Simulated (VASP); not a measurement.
# Mg3NiSe4 (Cmmm) in VASP: single point with r2SCAN

Aim: the single point of Mg3NiSe4 with r2SCAN.

Program: VASP 6.6.1. These are calculated values, not measurements. Logs are shortened: lines on timing, memory, paths and dates and some standing lists are left out, and cuts for length are marked.

## (1) The cell of the first run

Symmetry: Cmmm, No. 65, orthorhombic system. Conventional cell: a = 7.653 Å, b = 10.825 Å, c = 3.825 Å, α = 90.00°, β = 90.00°, γ = 90.00°. Within 3.6 Å of Mg (site symmetry 2/m) lie 6 Se at 2.71 Å. Mg (site symmetry mmm) has 6 Se at 2.76 to 2.80 Å within 3.6 Å. Ni (site symmetry mmm) has 6 Se at 2.61 to 2.65 Å within 3.4 Å. Within 3.4 Å of Se (site symmetry 2mm) lie 2 Ni at 2.61 Å and 4 Mg at 2.71 to 2.80 Å. Within 3.5 Å of Se (site symmetry m2m) lie 1 Ni at 2.65 Å and 5 Mg at 2.71 to 2.76 Å.

## (2) Single point, r2SCAN, collinear spin, ferromagnetic start

Contents of POSCAR:

```
Mg3NiSe4
1.0
    3.8263948447     -5.4127423529      0.0000000000
    3.8263948447      5.4127423529      0.0000000000
    0.0000000000      0.0000000000      3.8247326824
Mg Ni Se
3 1 4
Direct
    0.0000000000      0.5000000000      0.0000000000
    0.5000000000      0.0000000000      0.0000000000
    0.5000000000      0.5000000000      0.5000000000
    0.0000000000      0.0000000000      0.5000000000
    0.7678390395      0.7678390395      0.0000000000
    0.7551041347      0.2448958653      0.5000000000
    0.2321609605      0.2321609605      0.0000000000
    0.2448958653      0.7551041347      0.5000000000
```

Contents of INCAR.step1:

```
SYSTEM = Mg3NiSe4
PREC = Accurate
ENCUT = 660
ISMEAR = 0
SIGMA = 0.1
LREAL = .FALSE.
LASPH = .TRUE.
NELM = 200
ISPIN = 2
MAGMOM = 0 0 0 2 0 0 0 0
LMAXMIX = 4
NBANDS = 34
GGA = PE
ALGO = Normal
EDIFF = 1E-5
LWAVE = .TRUE.
LCHARG = .FALSE.
GGA_COMPAT = .FALSE.
KPAR = 4
```

Contents of INCAR.step2:

```
SYSTEM = Mg3NiSe4
PREC = Accurate
ENCUT = 660
EDIFF = 1E-6
ISMEAR = 0
SIGMA = 0.1
LREAL = .FALSE.
LASPH = .TRUE.
NELM = 200
ALGO = Normal
ISIF = 2
LWAVE = .FALSE.
LCHARG = .FALSE.
ISPIN = 2
MAGMOM = 0 0 0 2 0 0 0 0
LORBIT = 11
LMAXMIX = 4
METAGGA = R2SCAN
LMIXTAU = .TRUE.
NBANDS = 34
ISTART = 1
GGA_COMPAT = .FALSE.
KPAR = 4
```

Contents of KPOINTS:

```
regular mesh
0
G
  6 6 10
  0 0 0
```

Potentials or basis: VASP PAW PBE potentials, release 64 (Mg, Ni, Se).

Run with:

```console
> cat potpaw_PBE.64/Mg/POTCAR potpaw_PBE.64/Ni/POTCAR potpaw_PBE.64/Se/POTCAR > POTCAR
> cp INCAR.step1 INCAR
> mpirun -np 4 vasp_std > vasp.out
> cp INCAR.step2 INCAR
> mpirun -np 4 vasp_std > vasp.out
```

OUTCAR:

```text
SYSTEM = Mg3NiSe4
   PREC = Accurate
   ENCUT = 660
   EDIFF = 1E-6
   ISMEAR = 0
   LREAL = .FALSE.
   LASPH = .TRUE.
   NELM = 200
   ISIF = 2
   ISPIN = 2
   LORBIT = 11
   METAGGA = R2SCAN
   ISTART = 1

 ion  position               nearest neighbor table
   1  0.000  0.500  0.000-   6 2.71   8 2.71   6 2.71   8 2.71   7 2.71   5 2.71
   2  0.500  0.000  0.000-   6 2.71   8 2.71   6 2.71   8 2.71   7 2.71   5 2.71
   3  0.500  0.500  0.500-   6 2.76   8 2.76   7 2.80   5 2.80   5 2.80   7 2.80
   4  0.000  0.000  0.500-   5 2.61   7 2.61   5 2.61   7 2.61   6 2.65   8 2.65
   5  0.768  0.768  0.000-   4 2.61   4 2.61   1 2.71   2 2.71   3 2.80   3 2.80
   6  0.755  0.245  0.500-   4 2.65   2 2.71   1 2.71   1 2.71   2 2.71   3 2.76
   7  0.232  0.232  0.000-   4 2.61   4 2.61   1 2.71   2 2.71   3 2.80   3 2.80
   8  0.245  0.755  0.500-   4 2.65   2 2.71   1 2.71   1 2.71   2 2.71   3 2.76

  LATTYP: Found a base centered orthorhombic cell.
 ALAT       =     7.6527896894
 B/A-ratio  =     1.4145801917
 C/A-ratio  =     0.4997828031

  Lattice vectors:

 A1 = (   3.8263948447,  -5.4127423529,   0.0000000000)
 A2 = (   3.8263948447,   5.4127423529,   0.0000000000)
 A3 = (   0.0000000000,   0.0000000000,   3.8247326824)

Analysis of symmetry for initial positions (statically):
=====================================================================
 Subroutine PRICEL returns:
 Original cell was already a primitive cell.

 Routine SETGRP: Setting up the symmetry group for a
 base centered orthorhombic supercell.

 Subroutine GETGRP returns: Found  8 space group operations
 (whereof  8 operations were pure point group operations)
 out of a pool of  8 trial point group operations.

The static configuration has the point symmetry D_2h.

Analysis of symmetry for dynamics (positions and initial velocities):
=====================================================================
 Subroutine PRICEL returns:
 Original cell was already a primitive cell.

 Routine SETGRP: Setting up the symmetry group for a
 base centered orthorhombic supercell.

 Subroutine GETGRP returns: Found  8 space group operations
 (whereof  8 operations were pure point group operations)
 out of a pool of  8 trial point group operations.

The dynamic configuration has the point symmetry D_2h.

Analysis of structural, dynamic, and magnetic symmetry:
=====================================================================
 Subroutine PRICEL returns:
 Original cell was already a primitive cell.

 Routine SETGRP: Setting up the symmetry group for a
 base centered orthorhombic supercell.

 Subroutine GETGRP returns: Found  8 space group operations
 (whereof  8 operations were pure point group operations)
 out of a pool of  8 trial point group operations.

The overall configuration has the point symmetry D_2h.

 Subroutine INISYM returns: Found  8 space group operations
 (whereof  8 operations are pure point group operations),
 and found     1 'primitive' translations

----------------------------------------------------------------------------------------

                                     Primitive cell

  volume of cell :     158.4303

  direct lattice vectors                    reciprocal lattice vectors
     3.826394845 -5.412742353  0.000000000     0.130671303 -0.092374617  0.000000000
     3.826394845  5.412742353  0.000000000     0.130671303  0.092374617  0.000000000
     0.000000000  0.000000000  3.824732682     0.000000000  0.000000000  0.261456181

  length of vectors
     6.628655768  6.628655768  3.824732682     0.160025183  0.160025183  0.261456181

  position of ions in fractional coordinates (direct lattice)
     0.000000000  0.500000000  0.000000000
     0.500000000  0.000000000  0.000000000
     0.500000000  0.500000000  0.500000000
     0.000000000  0.000000000  0.500000000
     0.767839039  0.767839039  0.000000000
     0.755104135  0.244895865  0.500000000
     0.232160961  0.232160961  0.000000000
     0.244895865  0.755104135  0.500000000

  ion indices of the primitive-cell ions
   primitive index   ion index
                 1           1
                 2           2
                 3           3
                 4           4
                 5           5
                 6           6
                 7           7
[... 60 lines left out ...]
   ions per type =               3   1   4
   NGX,Y,Z   is equivalent  to a cutoff of  14.04, 14.04, 13.91 a.u.
   NGXF,Y,Z  is equivalent  to a cutoff of  28.09, 28.09, 27.82 a.u.
 SYSTEM =  Mg3NiSe4
   PREC   = accura    normal or accurate (medium, high low for compatibility)
   ISTART =      1    job   : 0-new  1-cont  2-samecut
   ICHARG =      0    charge: 1-file 2-atom 10-const
   ISPIN  =      2    spin polarized calculation?
   LNONCOLLINEAR =      F non collinear calculations
   LSORBIT =      F    spin-orbit coupling
   LASPH  =      T    aspherical Exc in radial PAW
   ENCUT  =  660.0 eV  48.51 Ry    6.96 a.u.  13.89 13.89  8.01*2*pi/ulx,y,z
   NELM   =    200;   NELMIN=  2; NELMDL=  0     # of ELM steps
   EDIFF  = 0.1E-05   stopping-criterion for ELM
   LREAL  =      F    real-space projection
   EDIFFG = 0.1E-04   stopping-criterion for IOM
   NSW    =      0    number of steps for IOM
   IBRION =     -1    ionic relax: 0-MD 1-quasi-New 2-CG
   NFREE  =      0    steps in history (QN), initial steepest desc. (CG)
   ISIF   =      2    stress and relaxation
   ISYM   =      2    0-nonsym 1-usesym 2-fastsym
   POTIM  = 0.5000    time-step for ionic-motion
   TEBEG  =    0.0;   TEEND  =   0.0 temperature during run
   PSTRESS=    0.0 pullay stress
   NELECT =      40.0000    total number of electrons
   NUPDOWN=      -1.0000    fix difference up-down
   EMIN   =  10.00;   EMAX   =-10.00  energy-range for DOS
   EFERMI =   0.00;   METHOD = LEGACY
   ISMEAR =     0;   SIGMA  =   0.10  broadening in eV -4-tet -1-fermi 0-gaus
   EFERMI_NEDOS =   21; number of points for ismear=-14 and -15
   IALGO  =     38    algorithm
   IMIX   =      4    mixing-type and parameters
     AMIX     =   0.40;   BMIX     =  1.00
     AMIX_MAG =   1.60;   BMIX_MAG =  1.00
  volume/ion in A,a.u.               =      19.80       133.64
  Fermi-wavevector in a.u.,A,eV,Ry     =   1.034702  1.955304 14.566518  1.070609
  Thomas-Fermi vector in A             =   2.169010
   LORBIT       =     11    0 simple, 1 ext, 2 COOP (PROOUT), +10 PAW based schemes
   METAGGA = R2SCAN    functional components
   LHFCALC =     F    Hartree Fock is set to
   AEXX    =    0.0000 exact exchange contribution
   IVDW    =     0    specifies the selected vdW correction
   LEPSILON=     F    determine dielectric tensor
   LRPA    =     F    only Hartree local field effects (RPA)
 spin polarized calculation
 Gauss-broadening in eV      SIGMA  =   0.10
  energy-cutoff  :      660.00
  volume of cell :      158.43
 maximum number of plane-waves:      6128
   NGX = 27   NGY = 27   NGZ = 17

 number of electron      40.0000001 magnetization       2.0000406

 Free energy of the ion-electron system (eV)
  ---------------------------------------------------
  ext. energy  EPLUGINS =         0.00000000
  ---------------------------------------------------
  free energy    TOTEN  =       -90.56515221 eV

  energy without entropy =      -90.56515210  energy(sigma->0) =      -90.56515215

 E-fermi :   3.9068     XC(G=0): -10.1502

 val. band max:        3.6025867198   @ k =   0.3333   0.1667   0.0000
 cond. band min:       4.1771693748   @ k =   0.0000   0.0000   0.5000
 fundamental gap:      0.5745826550
 Fermi energy:         3.9067676239

 spin component 1

 k-point     1 :       0.0000    0.0000    0.0000
  band No.  band energies     occupation
      1     -10.2746      1.00000
      2      -9.0618      1.00000
      3      -9.0132      1.00000
      4      -8.7458      1.00000
      5      -1.9842      1.00000
      6      -1.8361      1.00000
[... 829 lines left out ...]
     31      10.9542      0.00000
     32      11.4832      0.00000

 [... further k-points ...]

 spin component 2

 k-point     1 :       0.0000    0.0000    0.0000
  band No.  band energies     occupation
      1     -10.1612      1.00000
      2      -8.9280      1.00000
      3      -8.8892      1.00000
      4      -8.6026      1.00000
      5      -1.8302      1.00000
      6      -1.7844      1.00000
[... 829 lines left out ...]
     31      11.0592      0.00000
     32      11.6094      0.00000

 [... further k-points ...]

 [bands above 32 left out]

------------------------ aborting loop because EDIFF is reached ----------------------------------------

  FORCE on cell =-STRESS in cart. coord.  units (eV):
  Direction    XX          YY          ZZ          XY          YZ          ZX
  --------------------------------------------------------------------------------------
  -------------------------------------------------------------------------------------
  Total       -1.1209250     -1.1899843     -1.0650819     -0.0000000      0.0000000      0.0000000
  in kB      -11.3357146    -12.0340989    -10.7709837     -0.0000000      0.0000000      0.0000000
  external PRESSURE =     -11.3802657 kB  Pullay stress =       0.0000000 kB

 VOLUME and BASIS-vectors are now :
 -----------------------------------------------------------------------------
  energy-cutoff  :      660.00
  volume of cell :      158.43
      direct lattice vectors                 reciprocal lattice vectors
     3.826394845 -5.412742353  0.000000000     0.130671303 -0.092374617  0.000000000
     3.826394845  5.412742353  0.000000000     0.130671303  0.092374617  0.000000000
     0.000000000  0.000000000  3.824732682     0.000000000  0.000000000  0.261456181

 POSITION                                       TOTAL-FORCE (eV/Angst)
 -----------------------------------------------------------------------------------
      1.91320      2.70637      0.00000        -0.000000     -0.000000      0.000000
      1.91320     -2.70637      0.00000        -0.000000     -0.000000      0.000000
      3.82639      0.00000      1.91237        -0.000000     -0.000000      0.000000
      0.00000      0.00000      1.91237        -0.000000     -0.000000      0.000000
      5.87611      0.00000      0.00000        -0.241757     -0.000000      0.000000
      3.82639     -2.76163      1.91237        -0.000000      0.127776      0.000000
      1.77668      0.00000      0.00000         0.241757     -0.000000      0.000000
      3.82639      2.76163      1.91237        -0.000000     -0.127776     -0.000000
 -----------------------------------------------------------------------------------
    total drift:                               -0.000000     -0.000000     -0.000000

  FREE ENERGIE OF THE ION-ELECTRON SYSTEM (eV)
  ---------------------------------------------------
  free  energy   TOTEN  =       -90.5651522101 eV

  energy  without entropy=      -90.5651520969  energy(sigma->0) =      -90.56515215

 total charge

# of ion       s       p       d       tot
------------------------------------------
    1        0.131   0.121   0.033   0.285
    2        0.131   0.121   0.033   0.285
    3        0.127   0.104   0.027   0.257
    4        0.324   0.310   8.174   8.809
    5        1.434   2.511   0.019   3.965
    6        1.431   2.550   0.015   3.996
    7        1.434   2.511   0.019   3.965
    8        1.431   2.550   0.015   3.996
--------------------------------------------------
tot          6.443  10.778   8.336  25.557

 magnetization (x)

# of ion       s       p       d       tot
------------------------------------------
    1       -0.001  -0.001  -0.000  -0.001
    2       -0.001  -0.001  -0.000  -0.001
    3        0.010   0.012   0.003   0.026
    4        0.003  -0.001   1.427   1.429
    5        0.010   0.093   0.002   0.106
    6        0.005   0.047   0.001   0.053
    7        0.010   0.093   0.002   0.106
    8        0.005   0.047   0.001   0.053
--------------------------------------------------
tot          0.042   0.291   1.437   1.770
```

Wall time 21 min (4 MPI ranks of AMD EPYC 7R43 (Zen 3), shared host); peak memory 1.1 GiB.

What came out:

- Free energy: -90.5652 eV
- Pressure: -1.1 GPa
- Largest force: 0.242 eV/Å
- Band gap on the k mesh: 0.57 eV (least direct gap 0.71 eV)
- Net moment: 2.00 μB per cell
- Site moments: Mg -0.00, +0.03 (each value once); Ni +1.43; Se +0.11, +0.05 (each value once) μB
- Valence electrons inside the program's atomic spheres: Mg 0.28, 0.26 (each value once); Ni 8.81; Se 3.96, 4.00 (each value once)

Forces on the atoms (eV/Å):
```
Mg   0.000  0.000  0.000
Mg   0.000  0.000  0.000
Mg   0.000  0.000  0.000
Ni   0.000  0.000  0.000
Se  -0.242  0.000  0.000
Se   0.000  0.128  0.000
Se   0.242  0.000  0.000
Se   0.000 -0.128  0.000
```

Caveat: the PAW data sets were made with another functional, which shifts forces and pressure a little; a cell with one magnetic atom can't hold antiferromagnetic order, which such compounds often take. A k mesh can miss the band edges.
